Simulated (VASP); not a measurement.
# Hf2TaN4 (P2/m) in VASP: single point with PBE

Aim: the single point of Hf2TaN4 with PBE.

All numbers are computed with VASP 6.6.1; they aren't measurements. Logs are shortened: lines on timing, memory, paths and dates and some standing lists are left out, and cuts for length are marked.

## (1) The cell of the first run

It takes space group P2/m (No. 10, monoclinic). The conventional cell has a = 5.286 Å, b = 3.190 Å, c = 5.443 Å, α = 90.00°, β = 107.70°, γ = 90.00°. Hf (site symmetry 2/m) has 6 N at 2.24 to 2.27 Å within 3.0 Å. Within 2.9 Å of Hf (site symmetry 2/m) lie 6 N at 2.16 to 2.17 Å. Within 2.8 Å of Ta (site symmetry 2/m) lie 6 N at 2.10 to 2.22 Å. N (site symmetry m) has 3 Hf at 2.17 to 2.27 Å and 2 Ta at 2.22 Å within 2.9 Å. N (site symmetry m) has 1 Ta at 2.10 Å and 3 Hf at 2.16 to 2.24 Å and 12 N at 2.90 to 3.43 Å within 3.5 Å.

The cell was generated, and may not be a known phase.

## (2) Single point, PBE, collinear spin

File INCAR:

```
SYSTEM = Hf2TaN4
PREC = Accurate
ENCUT = 600
EDIFF = 1E-6
ISMEAR = 0
SIGMA = 0.1
LREAL = .FALSE.
LASPH = .TRUE.
NELM = 200
ALGO = Normal
ISIF = 2
LWAVE = .FALSE.
LCHARG = .TRUE.
ISPIN = 2
MAGMOM = 0 0 1 0 0 0 0
LORBIT = 11
LMAXMIX = 4
GGA = PE
LELF = .TRUE.
LVHAR = .TRUE.
NBANDS = 38
GGA_COMPAT = .FALSE.
```

File KPOINTS:

```
regular mesh
0
G
  4 6 4
  0 0 0
```

File POSCAR:

```
Hf2TaN4
1.0
    5.2861899638      0.0000000000      0.0000000000
    0.0000000000      3.1898234656      0.0000000000
   -1.6545373923      0.0000000000      5.1859109436
Hf Ta N
2 1 4
Direct
    0.5000000000      0.0000000000      0.5000000000
    0.5000000000      0.5000000000      0.0000000000
    0.0000000000      0.0000000000      0.0000000000
    0.7565564303      0.5000000000      0.7549431003
    0.7367468873      0.0000000000      0.2222182454
    0.2434435697      0.5000000000      0.2450568997
    0.2632531127      0.0000000000      0.7777817546
```

Potentials or basis: VASP PAW PBE potentials, release 64 (Hf_pv, Ta_pv, N).

Launch:

```sh
$ cat potpaw_PBE.64/Hf_pv/POTCAR potpaw_PBE.64/Ta_pv/POTCAR potpaw_PBE.64/N/POTCAR > POTCAR
$ mpirun -np 1 vasp_std > vasp.out
```

OUTCAR:

```text
SYSTEM = Hf2TaN4
   PREC = Accurate
   ENCUT = 600
   EDIFF = 1E-6
   ISMEAR = 0
   LREAL = .FALSE.
   LASPH = .TRUE.
   NELM = 200
   ISIF = 2
   ISPIN = 2
   LORBIT = 11
   GGA = PE

 ion  position               nearest neighbor table
   1  0.500  0.000  0.500-   5 2.24   7 2.24   6 2.27   4 2.27   4 2.27   6 2.27   2 3.15   2 3.15
                             2 3.15   2 3.15   3 3.17   3 3.17
   2  0.500  0.500  0.000-   5 2.16   7 2.16   5 2.16   7 2.16   6 2.17   4 2.17   3 3.09   3 3.09
                             3 3.09   3 3.09   1 3.15   1 3.15   1 3.15   1 3.15
   3  0.000  0.000  0.000-   5 2.10   7 2.10   6 2.22   4 2.22   4 2.22   6 2.22   2 3.09   2 3.09
                             2 3.09   2 3.09   1 3.17   1 3.17
   4  0.757  0.500  0.755-   2 2.17   3 2.22   3 2.22   1 2.27   1 2.27
   5  0.737  0.000  0.222-   3 2.10   2 2.16   2 2.16   1 2.24
   6  0.243  0.500  0.245-   2 2.17   3 2.22   3 2.22   1 2.27   1 2.27
   7  0.263  0.000  0.778-   3 2.10   2 2.16   2 2.16   1 2.24

  LATTYP: Found a simple monoclinic cell.
 ALAT       =     5.2861899638
 B/A-ratio  =     0.6034258109
 C/A-ratio  =     1.0297495411
 COS(beta)  =    -0.3039500462

  Lattice vectors:

 A1 = (   5.2861899638,   0.0000000000,   0.0000000000)
 A2 = (   0.0000000000,   3.1898234656,   0.0000000000)
 A3 = (  -1.6545373923,   0.0000000000,   5.1859109436)

Analysis of symmetry for initial positions (statically):
=====================================================================
 Subroutine PRICEL returns:
 Original cell was already a primitive cell.

 Routine SETGRP: Setting up the symmetry group for a
 simple monoclinic supercell.

 Subroutine GETGRP returns: Found  4 space group operations
 (whereof  4 operations were pure point group operations)
 out of a pool of  4 trial point group operations.

The static configuration has the point symmetry C_2h.

Analysis of symmetry for dynamics (positions and initial velocities):
=====================================================================
 Subroutine PRICEL returns:
 Original cell was already a primitive cell.

 Routine SETGRP: Setting up the symmetry group for a
 simple monoclinic supercell.

 Subroutine GETGRP returns: Found  4 space group operations
 (whereof  4 operations were pure point group operations)
 out of a pool of  4 trial point group operations.

The dynamic configuration has the point symmetry C_2h.

Analysis of structural, dynamic, and magnetic symmetry:
=====================================================================
 Subroutine PRICEL returns:
 Original cell was already a primitive cell.

 Routine SETGRP: Setting up the symmetry group for a
 simple monoclinic supercell.

 Subroutine GETGRP returns: Found  4 space group operations
 (whereof  4 operations were pure point group operations)
 out of a pool of  4 trial point group operations.

The overall configuration has the point symmetry C_2h.

 Subroutine INISYM returns: Found  4 space group operations
 (whereof  4 operations are pure point group operations),
 and found     1 'primitive' translations

----------------------------------------------------------------------------------------

                                     Primitive cell

  volume of cell :      87.4449

  direct lattice vectors                    reciprocal lattice vectors
     5.286189964  0.000000000  0.000000000     0.189172165  0.000000000  0.060354376
     0.000000000  3.189823466  0.000000000     0.000000000  0.313496973  0.000000000
    -1.654537392  0.000000000  5.185910944     0.000000000  0.000000000  0.192830153

  length of vectors
     5.286189964  3.189823466  5.443451690     0.198566761  0.313496973  0.192830153

  position of ions in fractional coordinates (direct lattice)
     0.500000000  0.000000000  0.500000000
     0.500000000  0.500000000  0.000000000
     0.000000000  0.000000000  0.000000000
     0.756556430  0.500000000  0.754943100
     0.736746887  0.000000000  0.222218245
     0.243443570  0.500000000  0.245056900
     0.263253113  0.000000000  0.777781755

  ion indices of the primitive-cell ions
   primitive index   ion index
                 1           1
                 2           2
                 3           3
                 4           4
                 5           5
                 6           6
                 7           7

----------------------------------------------------------------------------------------

 KPOINTS: regular mesh

Automatic generation of k-mesh.
 Grid dimensions read from file:
 generate k-points for:    4    6    4

 Generating k-lattice:

  Cartesian coordinates                     Fractional coordinates (reciprocal lattice)
     0.047293041  0.000000000  0.015088594     0.250000000  0.000000000 -0.000000000
     0.000000000  0.052249495  0.000000000     0.000000000  0.166666667  0.000000000
     0.000000000  0.000000000  0.048207538     0.000000000  0.000000000  0.250000000

  Length of vectors
     0.049641690  0.052249495  0.048207538

  Shift w.r.t. Gamma in fractional coordinates (k-lattice)
     0.000000000  0.000000000  0.000000000

 Subroutine IBZKPT returns following result:
 ===========================================

 Found     40 irreducible k-points:

 Following reciprocal coordinates:
            Coordinates               Weight
  0.000000  0.000000  0.000000      1.000000
  0.250000  0.000000 -0.000000      2.000000
  0.500000  0.000000 -0.000000      1.000000
  0.000000  0.166667  0.000000      2.000000
  0.250000  0.166667 -0.000000      4.000000
  0.500000  0.166667 -0.000000      2.000000
[... 16 lines left out ...]
  0.500000  0.333333  0.250000      4.000000
 -0.250000  0.333333  0.250000      4.000000
 [... further k-points ...]
   k-points           NKPTS =     40   k-points in BZ     NKDIM =     40   number of bands    NBANDS=     38
   number of dos      NEDOS =    301   number of ions     NIONS =      7
   total plane-waves  NPLWV =  56448
   dimension x,y,z NGX =    42 NGY =   28 NGZ =   48
   dimension x,y,z NGXF=    84 NGYF=   56 NGZF=   96
   ions per type =               2   1   4
   NGX,Y,Z   is equivalent  to a cutoff of  13.21, 14.59, 14.66 a.u.
   NGXF,Y,Z  is equivalent  to a cutoff of  26.42, 29.19, 29.32 a.u.
 SYSTEM =  Hf2TaN4
   PREC   = accura    normal or accurate (medium, high low for compatibility)
   ISTART =      0    job   : 0-new  1-cont  2-samecut
   ICHARG =      2    charge: 1-file 2-atom 10-const
   ISPIN  =      2    spin polarized calculation?
   LNONCOLLINEAR =      F non collinear calculations
   LSORBIT =      F    spin-orbit coupling
   LASPH  =      T    aspherical Exc in radial PAW
   ENCUT  =  600.0 eV  44.10 Ry    6.64 a.u.  10.56  6.37 10.87*2*pi/ulx,y,z
   NELM   =    200;   NELMIN=  2; NELMDL= -5     # of ELM steps
   EDIFF  = 0.1E-05   stopping-criterion for ELM
   LREAL  =      F    real-space projection
[... 7 lines left out ...]
   TEBEG  =    0.0;   TEEND  =   0.0 temperature during run
   PSTRESS=    0.0 pullay stress
   NELECT =      51.0000    total number of electrons
   NUPDOWN=      -1.0000    fix difference up-down
   EMIN   =  10.00;   EMAX   =-10.00  energy-range for DOS
   EFERMI =   0.00;   METHOD = LEGACY
   ISMEAR =     0;   SIGMA  =   0.10  broadening in eV -4-tet -1-fermi 0-gaus
   EFERMI_NEDOS =   21; number of points for ismear=-14 and -15
   IALGO  =     38    algorithm
   IMIX   =      4    mixing-type and parameters
     AMIX     =   0.40;   BMIX     =  1.00
     AMIX_MAG =   1.60;   BMIX_MAG =  1.00
  volume/ion in A,a.u.               =      12.49        84.30
  Fermi-wavevector in a.u.,A,eV,Ry     =   1.367792  2.584752 25.454528  1.870855
  Thomas-Fermi vector in A             =   2.493813
   LORBIT       =     11    0 simple, 1 ext, 2 COOP (PROOUT), +10 PAW based schemes
   GGA     = PE    functional components
   LHFCALC =     F    Hartree Fock is set to
   AEXX    =    0.0000 exact exchange contribution
   IVDW    =     0    specifies the selected vdW correction
   LEPSILON=     F    determine dielectric tensor
   LRPA    =     F    only Hartree local field effects (RPA)
 spin polarized calculation
 Gauss-broadening in eV      SIGMA  =   0.10
  energy-cutoff  :      600.00
  volume of cell :       87.44
 maximum number of plane-waves:      2941
   NGX = 21   NGY = 13   NGZ = 21

 number of electron      50.9999997 magnetization       0.0633455

 number of electron      50.9999997 magnetization      -0.0003784

 Free energy of the ion-electron system (eV)
  ---------------------------------------------------
  ext. energy  EPLUGINS =         0.00000000
  ---------------------------------------------------
  free energy    TOTEN  =       -74.37552486 eV

  energy without entropy =      -74.36366961  energy(sigma->0) =      -74.36959723

 E-fermi :   5.4253     XC(G=0): -11.7228

 val. band max:        5.4182273439   @ k =   0.0000   0.0000   0.5000
 cond. band min:       5.4445630181   @ k =   0.0000   0.1667   0.2500
 fundamental gap:      0.0263356741
 Fermi energy:         5.4252504230

 spin component 1

 k-point     1 :       0.0000    0.0000    0.0000
  band No.  band energies     occupation
      1     -30.1597      1.00000
      2     -29.9400      1.00000
      3     -29.9177      1.00000
      4     -25.8866      1.00000
      5     -25.5908      1.00000
      6     -25.4480      1.00000
[... 29 lines left out ...]
     36      11.2618      0.00000
     37      11.3876      0.00000

 k-point     2 :       0.2500    0.0000   -0.0000
  band No.  band energies     occupation
      1     -30.1491      1.00000
      2     -29.9368      1.00000
      3     -29.9171      1.00000
      4     -25.8960      1.00000
      5     -25.5939      1.00000
      6     -25.4482      1.00000
[... 29 lines left out ...]
     36      11.1296      0.00000
     37      11.2146      0.00000
[... 838 lines left out ...]
     36      11.4179      0.00000
     37      12.1585      0.00000

 k-point    24 :      -0.2500    0.3333    0.2500
  band No.  band energies     occupation
      1     -30.1676      1.00000
      2     -30.1093      1.00000
      3     -29.9119      1.00000
      4     -25.8282      1.00000
      5     -25.7420      1.00000
      6     -25.5368      1.00000
[... 29 lines left out ...]
     36      12.0333      0.00000
     37      12.6930      0.00000

 [... further k-points ...]

 spin component 2

 k-point     1 :       0.0000    0.0000    0.0000
  band No.  band energies     occupation
      1     -30.1592      1.00000
      2     -29.9394      1.00000
      3     -29.9172      1.00000
      4     -25.8867      1.00000
      5     -25.5909      1.00000
      6     -25.4481      1.00000
[... 29 lines left out ...]
     36      11.2618      0.00000
     37      11.3875      0.00000

 k-point     2 :       0.2500    0.0000   -0.0000
  band No.  band energies     occupation
      1     -30.1486      1.00000
      2     -29.9362      1.00000
      3     -29.9166      1.00000
      4     -25.8960      1.00000
      5     -25.5940      1.00000
      6     -25.4483      1.00000
[... 29 lines left out ...]
     36      11.1296      0.00000
     37      11.2146      0.00000
[... 838 lines left out ...]
     36      11.4180      0.00000
     37      12.1585      0.00000

 k-point    24 :      -0.2500    0.3333    0.2500
  band No.  band energies     occupation
      1     -30.1670      1.00000
      2     -30.1088      1.00000
      3     -29.9113      1.00000
      4     -25.8283      1.00000
      5     -25.7421      1.00000
      6     -25.5369      1.00000
[... 29 lines left out ...]
     36      12.0334      0.00000
     37      12.6927      0.00000

 [... further k-points ...]

 [bands above 37 left out]

------------------------ aborting loop because EDIFF is reached ----------------------------------------

  FORCE on cell =-STRESS in cart. coord.  units (eV):
  Direction    XX          YY          ZZ          XY          YZ          ZX
  --------------------------------------------------------------------------------------
  -------------------------------------------------------------------------------------
  Total        0.0639063     -0.9859013     -0.3657450      0.0000000      0.0000000      0.2565201
  in kB        1.1708992    -18.0638173     -6.7012303      0.0000000      0.0000000      4.6999956
  external PRESSURE =      -7.8647161 kB  Pullay stress =       0.0000000 kB

 VOLUME and BASIS-vectors are now :
 -----------------------------------------------------------------------------
  energy-cutoff  :      600.00
  volume of cell :       87.44
      direct lattice vectors                 reciprocal lattice vectors
     5.286189964  0.000000000  0.000000000     0.189172165  0.000000000  0.060354376
     0.000000000  3.189823466  0.000000000     0.000000000  0.313496973  0.000000000
    -1.654537392  0.000000000  5.185910944     0.000000000  0.000000000  0.192830153

 POSITION                                       TOTAL-FORCE (eV/Angst)
 -----------------------------------------------------------------------------------
      1.81583      0.00000      2.59296         0.000000      0.000000     -0.000000
      2.64309      1.59491      0.00000         0.000000      0.000000     -0.000000
      0.00000      0.00000      0.00000         0.000000      0.000000     -0.000000
      2.75022      1.59491      3.91507        -0.184325      0.000000     -0.092487
      3.52692      0.00000      1.15240        -0.028655      0.000000     -0.042122
      0.88143      1.59491      1.27084         0.184325      0.000000      0.092487
      0.10474      0.00000      4.03351         0.028655      0.000000      0.042122
 -----------------------------------------------------------------------------------
    total drift:                                0.000000      0.000000      0.000000

  FREE ENERGIE OF THE ION-ELECTRON SYSTEM (eV)
  ---------------------------------------------------
  free  energy   TOTEN  =       -74.3755248553 eV

  energy  without entropy=      -74.3636696103  energy(sigma->0) =      -74.36959723

 total charge

# of ion       s       p       d       tot
------------------------------------------
    1        0.293   6.562   1.557   8.412
    2        0.351   6.790   1.783   8.924
    3        0.304   6.262   2.205   8.771
    4        1.242   2.465   0.000   3.707
    5        1.257   2.466   0.000   3.723
    6        1.242   2.465   0.000   3.707
    7        1.257   2.466   0.000   3.723
--------------------------------------------------
tot          5.945  29.476   5.546  40.967

 magnetization (x)

# of ion       s       p       d       tot
------------------------------------------
    1       -0.000  -0.000  -0.000  -0.000
    2       -0.000  -0.000  -0.000  -0.000
    3        0.000   0.000  -0.000   0.000
    4       -0.000  -0.000   0.000  -0.000
    5        0.000   0.000   0.000   0.000
    6       -0.000  -0.000   0.000  -0.000
    7        0.000   0.000   0.000   0.000
--------------------------------------------------
tot         -0.000  -0.000  -0.000  -0.000
```

It took 10 min on 1 thread of Intel Xeon 8259CL, shared host; peak memory 0.44 GiB.

What came out:

```yaml
Free_energy: -74.3755 eV
Pressure: -0.8 GPa
Largest_force: 0.206 eV/Å
Net_moment: 0.00 μB per cell
Valence_electrons_inside_the_program's_atomic_spheres: Hf 8.41, 8.92; Ta 8.77; N 3.71, 3.72 (each value once)
```

Forces on the atoms (eV/Å):
```
Hf   0.000  0.000  0.000
Hf   0.000  0.000  0.000
Ta   0.000  0.000  0.000
N   -0.184  0.000 -0.092
N   -0.029  0.000 -0.042
N    0.184  0.000  0.092
N    0.029  0.000  0.042
```

Stress tensor (GPa, compression positive):
```
 0.12  0.00  0.47
 0.00 -1.81  0.00
 0.47  0.00 -0.67
```

Levels at points of the mesh, in eV from the Fermi level:
Spin up:
```csv
k point,band 21,band 22,band 23,band 24,band 25,band 26,band 27,band 28,band 29,band 30
"(0.00, 0.00, 0.00)",-2.49,-2.40,-2.12,-1.13,-0.79,-0.68,1.00,1.51,2.74,2.82
"(0.50, 0.00, 0.00)",-3.66,-3.64,-3.59,-1.69,-0.85,-0.11,0.88,2.55,2.56,2.78
"(0.00, 0.50, 0.00)",-3.69,-3.58,-3.36,-2.54,-1.90,2.14,2.60,2.89,3.04,3.09
"(0.50, 0.50, 0.00)",-3.53,-3.40,-3.29,-1.94,-1.38,0.67,1.06,2.50,2.55,3.11
"(0.00, 0.00, 0.50)",-3.86,-3.81,-3.22,-1.18,-0.81,-0.01,0.76,1.61,2.19,3.30
"(0.50, 0.00, 0.50)",-3.38,-2.75,-2.15,-1.99,-1.98,-1.72,2.20,2.65,2.68,2.90
"(0.00, 0.50, 0.50)",-3.84,-3.70,-2.94,-2.59,-1.37,1.01,1.68,1.95,1.98,3.12
"(0.50, 0.50, 0.50)",-2.88,-1.99,-1.71,-1.64,-1.62,-1.51,-0.81,2.93,3.99,4.25
```
Spin down:
```csv
k point,band 23,band 24,band 25,band 26,band 27,band 28
"(0.00, 0.00, 0.00)",-2.12,-1.13,-0.79,-0.68,1.00,1.51
"(0.50, 0.00, 0.00)",-3.59,-1.69,-0.85,-0.11,0.88,2.55
"(0.00, 0.50, 0.00)",-3.36,-2.54,-1.90,2.14,2.60,2.89
"(0.50, 0.50, 0.00)",-3.29,-1.94,-1.38,0.67,1.06,2.49
"(0.00, 0.00, 0.50)",-3.22,-1.18,-0.81,-0.01,0.76,1.61
"(0.50, 0.00, 0.50)",-2.15,-1.99,-1.98,-1.72,2.20,2.65
"(0.00, 0.50, 0.50)",-2.94,-2.59,-1.37,1.01,1.68,1.95
"(0.50, 0.50, 0.50)",-1.71,-1.64,-1.62,-1.51,-0.81,2.93
```

Caveat: spin-orbit coupling is left out, which moves the levels of the heavy elements.
